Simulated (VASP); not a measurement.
# Al48N48O (a cell with a defect) in VASP: single point with PBEsol

Aim: the single point of Al48N48O (a cell with a defect) with PBEsol.

Everything below comes from runs of VASP 6.6.1. Logs are shortened: lines on timing, memory, paths and dates and some standing lists are left out, and cuts for length are marked.

**1. The cell of the first run**

The cell holds a defect, 97 atoms: a = 9.341 Å, b = 10.787 Å, c = 9.967 Å, α = 90.00°, β = 90.00°, γ = 90.00°.

**2. Single point, PBEsol**

Input file INCAR:

```
SYSTEM = Al48N48O
PREC     = Accurate       ! precision mode
ENCUT    = 520            ! plane-wave cutoff, eV
EDIFF    = 1E-6           ! SCF threshold, eV
ISMEAR   = -1             ! smearing method
SIGMA    = 0.05           ! smearing width, eV
LREAL    = Auto         
LASPH    = .True.         ! aspherical terms in the spheres
NELM     = 120            ! most SCF steps
ALGO     = Normal         ! electronic algorithm
ISIF     = 2              ! what is computed and relaxed
LWAVE    = .False.        ! write WAVECAR
LCHARG   = .False.        ! write CHGCAR
GGA      = PS             ! functional
ISYM     = 0            
NBANDS   = 249            ! bands
GGA_COMPAT= .False.
```

Input file KPOINTS:

```
Automatic mesh
0
Gamma
  1 1 1
  0.25 0.25 0.25
```

Input file POSCAR:

```
Al48N48O
1.0
    9.3414480000      0.0000000000      0.0000000000
    0.0000000000     10.7865750000      0.0000000000
    0.0000000000      0.0000000000      9.9670570000
Al N O
48 48 1
Direct
    0.1667980000      0.0823960000      0.2490750000
    0.1669810000      0.0821430000      0.7498420000
    0.9997560000      0.3328010000      0.2500820000
    0.0003040000      0.3333970000      0.7487890000
    0.5001430000      0.0823400000      0.2499320000
    0.5008500000      0.0830190000      0.7493430000
    0.3333600000      0.3313980000      0.2482350000
    0.3314920000      0.3303930000      0.7499240000
    0.1659040000      0.5824990000      0.2467850000
    0.1703740000      0.5818310000      0.7488870000
    0.0010960000      0.8329980000      0.2498920000
    0.0020920000      0.8331200000      0.7497360000
    0.8338400000      0.0837770000      0.2492090000
    0.8350960000      0.0847880000      0.7501560000
    0.6651510000      0.3329310000      0.2478470000
    0.6671250000      0.3323430000      0.7492170000
    0.4972920000      0.5804310000      0.2343520000
    0.5081140000      0.5835550000      0.7364070000
    0.3337270000      0.8317180000      0.2478850000
    0.3357470000      0.8328030000      0.7486330000
    0.8339830000      0.5833300000      0.2483660000
    0.8419960000      0.5820900000      0.7564760000
    0.6676630000      0.8320750000      0.2489380000
    0.6712820000      0.8388450000      0.7566800000
    0.0005620000      0.1677450000      0.4994280000
    0.0011310000      0.1665120000      0.9994600000
    0.3319690000      0.1624890000      0.4996160000
    0.3336540000      0.1655010000      0.9994020000
    0.1659460000      0.4149520000      0.4976950000
    0.1670150000      0.4157130000      0.9991060000
    0.0038030000      0.6666390000      0.4996140000
    0.0028330000      0.6665940000      0.0002720000
    0.6662410000      0.1673280000      0.4988400000
    0.6672380000      0.1661090000      0.9996150000
    0.4939000000      0.4093100000      0.5013700000
    0.5001980000      0.4152850000      0.9926000000
    0.3193310000      0.6683190000      0.4980370000
    0.3350870000      0.6658590000      0.9937420000
    0.1672890000      0.9168220000      0.4996540000
    0.1679270000      0.9158330000      0.9991920000
    0.8312230000      0.4183100000      0.4991350000
    0.8342630000      0.4150150000      0.0010150000
    0.7033030000      0.6832860000      0.5176280000
    0.6683050000      0.6662040000      0.9958810000
    0.5016120000      0.9153200000      0.5002850000
    0.5004630000      0.9168980000      0.0010220000
    0.8371060000      0.9220370000      0.4997820000
    0.8358680000      0.9173420000      0.0017990000
    0.0006130000      0.1663930000      0.1902120000
    0.0013970000      0.1669440000      0.6903240000
    0.3335660000      0.1645820000      0.1898540000
    0.3332230000      0.1639000000      0.6903560000
    0.1664530000      0.4156080000      0.1899400000
    0.1669940000      0.4158400000      0.6889130000
    0.0002430000      0.6672290000      0.1898160000
    0.0047820000      0.6665110000      0.6905640000
    0.6667010000      0.1656860000      0.1904680000
    0.6678890000      0.1659500000      0.6897990000
    0.4993340000      0.4130410000      0.1828690000
    0.4975620000      0.4105930000      0.6933190000
    0.3309150000      0.6665350000      0.1839790000
    0.3350140000      0.6664890000      0.6875020000
    0.1673730000      0.9158510000      0.1901110000
    0.1686010000      0.9158900000      0.6901570000
    0.8330540000      0.4159160000      0.1916690000
    0.8333240000      0.4175880000      0.6904330000
    0.6661210000      0.6653950000      0.1897750000
    0.6840190000      0.6743530000      0.7062340000
    0.5005660000      0.9155540000      0.1918020000
    0.5030920000      0.9158440000      0.6910140000
    0.8346630000      0.9165770000      0.1921740000
    0.8368650000      0.9190080000      0.6906450000
    0.1649930000      0.0815410000      0.4398830000
    0.1669310000      0.0822430000      0.9404850000
    0.9977710000      0.3334020000      0.4405440000
    0.0004680000      0.3327320000      0.9399080000
    0.5004930000      0.0816140000      0.4408660000
    0.5007440000      0.0828950000      0.9403360000
    0.3288820000      0.3257940000      0.4392920000
    0.3317950000      0.3312860000      0.9397640000
    0.1604550000      0.5813210000      0.4370740000
    0.1678110000      0.5820930000      0.9388770000
    0.0006840000      0.8335700000      0.4413360000
    0.0010300000      0.8329300000      0.9404590000
    0.8338030000      0.0860270000      0.4397820000
    0.8344480000      0.0832810000      0.9410030000
    0.6639810000      0.3343550000      0.4390120000
    0.6687660000      0.3320100000      0.9394710000
    0.4530340000      0.5654170000      0.4175170000
    0.5023250000      0.5829580000      0.9344750000
    0.3339180000      0.8330490000      0.4395440000
    0.3348910000      0.8335040000      0.9390740000
    0.8407470000      0.5847310000      0.4388200000
    0.8373550000      0.5815510000      0.9451960000
    0.6710220000      0.8361540000      0.4407710000
    0.6684650000      0.8356560000      0.9456320000
    0.5594310000      0.5825350000      0.5246380000
```

Potentials or basis: VASP PAW PBE potentials, release 64 (Al, N, O).

Command:

```console
$ cat potpaw_PBE.64/Al/POTCAR potpaw_PBE.64/N/POTCAR potpaw_PBE.64/O/POTCAR > POTCAR
$ mpirun -np 1 vasp_std > vasp.out
```

OUTCAR:

```text
SYSTEM = Al48N48O
   PREC = Accurate
   ENCUT = 520
   EDIFF = 1E-6
   ISMEAR = -1
   LREAL = Auto
   LASPH = .True.
   NELM = 120
   ISIF = 2
   GGA = PS
   ISYM = 0

 ion  position               nearest neighbor table
   1  0.167  0.082  0.249-  51 1.89  63 1.89  49 1.89  73 1.90  27 3.06  26 3.07  28 3.07  39 3.07
                            40 3.07  25 3.08  11 3.10   7 3.10  13 3.11   5 3.11   3 3.12  19 3.12
   2  0.167  0.082  0.750-  52 1.88  64 1.89  50 1.89  74 1.90  27 3.06  40 3.07  39 3.07  26 3.07
                            28 3.07  25 3.08   8 3.09  12 3.10  14 3.10  20 3.12   6 3.12   4 3.13
   3  1.000  0.333  0.250-  65 1.89  49 1.89  53 1.89  75 1.90  29 3.05  42 3.06  25 3.06  26 3.08
                            41 3.08  30 3.08  13 3.10   9 3.11  21 3.11   7 3.12   1 3.12  15 3.13
   4  0.000  0.333  0.749-  50 1.89  54 1.89  66 1.90  76 1.90  25 3.06  22 3.06  29 3.07  30 3.07
                            26 3.08  42 3.08  41 3.09   8 3.09  14 3.09  16 3.11  10 3.12   2 3.13
   5  0.500  0.082  0.250-  51 1.89  69 1.89  57 1.89  77 1.90  46 3.06  33 3.07  27 3.07  28 3.08
                            45 3.08  34 3.08   7 3.11  15 3.11   1 3.11  13 3.12  19 3.12  23 3.12
   6  0.501  0.083  0.749-  52 1.89  58 1.89  70 1.89  78 1.90  27 3.07  45 3.07  34 3.07  28 3.07
                            33 3.07  24 3.08  46 3.08   8 3.10  16 3.11  20 3.11   2 3.12  14 3.12
   7  0.333  0.331  0.248-  51 1.89  53 1.90  59 1.90  79 1.91  35 3.05  28 3.06  30 3.07  29 3.07
                            17 3.10  27 3.10  15 3.10   1 3.10   5 3.11   3 3.12  36 3.12   9 3.13
   8  0.331  0.330  0.750-  60 1.86  52 1.89  80 1.89  54 1.89  35 3.03  36 3.03  28 3.06  30 3.06
                            27 3.08   2 3.09  29 3.09   4 3.09  10 3.10   6 3.10  16 3.14  18 3.19
   9  0.166  0.582  0.247-  55 1.88  53 1.89  61 1.89  81 1.90  32 3.03  37 3.03  30 3.05  31 3.08
                            29 3.09  17 3.10  21 3.10   3 3.11  38 3.11  11 3.11  19 3.11   7 3.13
  10  0.170  0.582  0.749-  54 1.89  56 1.89  62 1.89  82 1.89  37 3.01  38 3.02  22 3.07  31 3.07
                            30 3.07  29 3.08  32 3.09   8 3.10   4 3.12  20 3.12  12 3.13  18 3.16
  11  0.001  0.833  0.250-  55 1.89  71 1.89  63 1.89  83 1.91  48 3.05  32 3.07  31 3.07  39 3.07
                            40 3.08  47 3.08   1 3.10  19 3.11   9 3.11  21 3.11  23 3.11  13 3.12
  12  0.002  0.833  0.750-  64 1.89  56 1.89  72 1.89  84 1.90  40 3.06  39 3.07  31 3.07  32 3.08
                            47 3.08  48 3.09  24 3.09  22 3.09   2 3.10  20 3.12  14 3.13  10 3.13
  13  0.834  0.084  0.249-  57 1.89  49 1.89  71 1.89  85 1.90  47 3.05  48 3.05  34 3.07  26 3.07
                            33 3.07  25 3.08   3 3.10   1 3.11  15 3.12   5 3.12  11 3.12  23 3.13
  14  0.835  0.085  0.750-  72 1.88  50 1.89  58 1.89  86 1.90  47 3.05  26 3.06  24 3.06  34 3.07
                            25 3.07  48 3.09  33 3.09   4 3.09  16 3.10   2 3.10   6 3.12  12 3.13
  15  0.665  0.333  0.248-  59 1.89  65 1.89  57 1.89  87 1.91  42 3.05  34 3.06  33 3.07  41 3.09
                            17 3.10   7 3.10  35 3.10  36 3.10   5 3.11  13 3.12   3 3.13  21 3.13
  16  0.667  0.332  0.749-  60 1.88  58 1.89  88 1.90  66 1.90  36 3.02  33 3.07  35 3.07  41 3.07
                            34 3.07  42 3.09  18 3.09  14 3.10   6 3.11   4 3.11   8 3.14  22 3.15
  17  0.497  0.580  0.234-  59 1.88  67 1.88  89 1.88  61 1.88  38 2.98  36 3.00  44 3.01   7 3.10
                             9 3.10  15 3.10  19 3.11  21 3.15  23 3.15  35 3.24  37 3.25
  18  0.508  0.584  0.736-  62 1.91  60 1.92  68 1.94  90 1.97  97 2.16  35 3.01  43 3.04  16 3.09
[... 403 lines left out ...]
   LHFCALC =     F    Hartree Fock is set to
   AEXX    =    0.0000 exact exchange contribution
   IVDW    =     0    specifies the selected vdW correction
   LEPSILON=     F    determine dielectric tensor
   LRPA    =     F    only Hartree local field effects (RPA)
 non-spin polarized calculation
  energy-cutoff  :      520.00
  volume of cell :     1004.30
 maximum number of plane-waves:     27045
 NGX is ok and might be reduce to    70

 number of electron     389.9999989 magnetization

 Free energy of the ion-electron system (eV)
  ---------------------------------------------------
  ext. energy  EPLUGINS =         0.00000000
  ---------------------------------------------------
  free energy    TOTEN  =      -755.28608248 eV

  energy without entropy =     -755.28608248  energy(sigma->0) =     -755.28608248

 E-fermi :   7.4253     XC(G=0): -11.1356

 val. band max:        6.2217263902   @ k =   0.2500  -0.2500  -0.2500
 cond. band min:      10.8399825747   @ k =   0.2500   0.2500   0.2500
 fundamental gap:      4.6182561844
 Fermi energy:         7.4252585555

 k-point     1 :       0.2500    0.2500    0.2500
  band No.  band energies     occupation
      1     -14.5819      2.00000
      2      -8.8844      2.00000
      3      -8.5118      2.00000
      4      -8.4389      2.00000
      5      -8.3543      2.00000
      6      -8.0887      2.00000
[... 829 lines left out ...]
    206      11.8195      0.00000
    207      11.9259      0.00000
 [bands above 207 left out]

------------------------ aborting loop because EDIFF is reached ----------------------------------------

  FORCE on cell =-STRESS in cart. coord.  units (eV):
  Direction    XX          YY          ZZ          XY          YZ          ZX
  --------------------------------------------------------------------------------------
  -------------------------------------------------------------------------------------
  Total       16.4205716     10.8470209      8.2854394      3.6713964      1.4604277      3.5494538
  in kB       26.1959495     17.3043922     13.2178683      5.8570260      2.3298391      5.6624893
  external PRESSURE =      18.9060700 kB  Pullay stress =       0.0000000 kB

 VOLUME and BASIS-vectors are now :
 -----------------------------------------------------------------------------
  energy-cutoff  :      520.00
  volume of cell :     1004.30
      direct lattice vectors                 reciprocal lattice vectors
     9.341448000  0.000000000  0.000000000     0.107049785  0.000000000  0.000000000
     0.000000000 10.786575000  0.000000000     0.000000000  0.092707834  0.000000000
     0.000000000  0.000000000  9.967057000     0.000000000  0.000000000  0.100330519

 POSITION                                       TOTAL-FORCE (eV/Angst)
 -----------------------------------------------------------------------------------
      1.55813      0.88877      2.48254         0.004781      0.004520     -0.001762
      1.55984      0.88604      7.47372         0.005222      0.003234     -0.000170
      9.33917      3.58978      2.49258         0.003772     -0.001656      0.000872
      0.00284      3.59621      7.46322         0.002133      0.000471     -0.001857
      4.67206      0.88817      2.49109         0.001469     -0.001065      0.000562
      4.67866      0.89549      7.46874         0.000449      0.004413     -0.000210
[... 89 lines left out ...]
      6.24443      9.01387      9.42517         0.003405      0.000100      0.001547
      5.22590      6.28356      5.22910         0.075863     -0.002836      0.098423
 -----------------------------------------------------------------------------------
    total drift:                               -0.002824      0.026420      0.010161

  FREE ENERGIE OF THE ION-ELECTRON SYSTEM (eV)
  ---------------------------------------------------
  free  energy   TOTEN  =      -755.2860824846 eV

  energy  without entropy=     -755.2860824845  energy(sigma->0) =     -755.28608248
```

It took 59 min on 1 thread of Intel Xeon 8259CL, shared host; peak memory 1.3 GiB.

Results:

* Free energy: -755.2861 eV
* Pressure: 1.9 GPa
* Largest force: 0.135 eV/Å
* Band gap on the k mesh: 4.62 eV

Forces on the atoms (eV/Å):
```
Al   0.005  0.005 -0.002
Al   0.005  0.003  0.000
Al   0.004 -0.002  0.001
Al   0.002  0.000 -0.002
Al   0.001 -0.001  0.001
Al   0.000  0.004  0.000
Al   0.002  0.005  0.000
Al  -0.006 -0.003 -0.003
Al   0.004  0.002 -0.001
Al   0.006 -0.004 -0.001
Al  -0.002  0.000 -0.001
Al  -0.004  0.004  0.002
Al  -0.001  0.000  0.001
Al   0.001  0.006  0.001
Al   0.000  0.004 -0.004
Al   0.004 -0.001 -0.002
Al  -0.004 -0.004  0.003
Al   0.001  0.004 -0.007
Al  -0.003 -0.003 -0.004
Al   0.000  0.007 -0.003
Al   0.002  0.003 -0.001
Al   0.008 -0.002  0.000
Al   0.010  0.005  0.001
Al  -0.001  0.013  0.001
Al  -0.004 -0.001  0.004
Al  -0.004 -0.004 -0.001
Al  -0.003 -0.001  0.005
Al  -0.002 -0.008 -0.003
Al   0.005  0.001 -0.004
Al   0.003 -0.003 -0.002
Al  -0.013  0.002  0.003
Al  -0.007 -0.003  0.001
Al   0.002 -0.006  0.000
Al   0.001 -0.005 -0.002
Al  -0.004  0.000 -0.001
Al  -0.005 -0.002  0.001
Al  -0.004 -0.003 -0.003
Al  -0.007 -0.003  0.001
Al   0.002 -0.007  0.003
Al   0.001 -0.003  0.000
Al  -0.008  0.001 -0.005
Al  -0.002 -0.005  0.003
Al   0.021  0.019  0.004
Al   0.004  0.001 -0.003
Al  -0.005  0.001 -0.001
Al  -0.003 -0.001  0.003
Al  -0.005  0.002  0.000
Al   0.000 -0.001  0.006
N    0.000  0.003  0.000
N    0.001 -0.001  0.001
N    0.000  0.001  0.000
N   -0.001  0.001 -0.003
N    0.000 -0.002 -0.001
N    0.000  0.002  0.001
N    0.002 -0.001  0.001
N   -0.007 -0.001  0.000
N   -0.002 -0.001 -0.001
N    0.001  0.000  0.002
N   -0.006 -0.002  0.002
N   -0.004  0.000 -0.001
N   -0.003  0.001 -0.001
N    0.001 -0.002 -0.001
N   -0.004  0.000  0.000
N    0.000  0.001  0.001
N    0.000  0.000  0.001
N    0.000  0.002  0.000
N   -0.001 -0.002  0.002
N   -0.008  0.000  0.000
N    0.000  0.001  0.001
N    0.003  0.000  0.001
N    0.001 -0.001  0.002
N    0.000 -0.002  0.000
N    0.003  0.002  0.001
N    0.001  0.000  0.000
N   -0.001 -0.002  0.001
N    0.004  0.000  0.003
N   -0.002  0.002  0.001
N    0.002  0.002  0.003
N   -0.004  0.010 -0.003
N    0.003  0.003  0.001
N    0.010 -0.009 -0.003
N    0.001  0.003  0.002
N    0.001 -0.002  0.001
N    0.000  0.000  0.000
N    0.003  0.003  0.000
N    0.001  0.001  0.000
N    0.004  0.001  0.001
N    0.000  0.003  0.000
N   -0.087 -0.025 -0.100
N   -0.002 -0.002 -0.001
N    0.004  0.000  0.003
N    0.001 -0.002  0.001
N   -0.003  0.004 -0.002
N    0.005 -0.003  0.000
N    0.004  0.001 -0.002
N    0.003  0.000  0.002
O    0.076 -0.003  0.098
```

Caveat: the PAW data sets were made with another functional, which shifts forces and pressure a little.
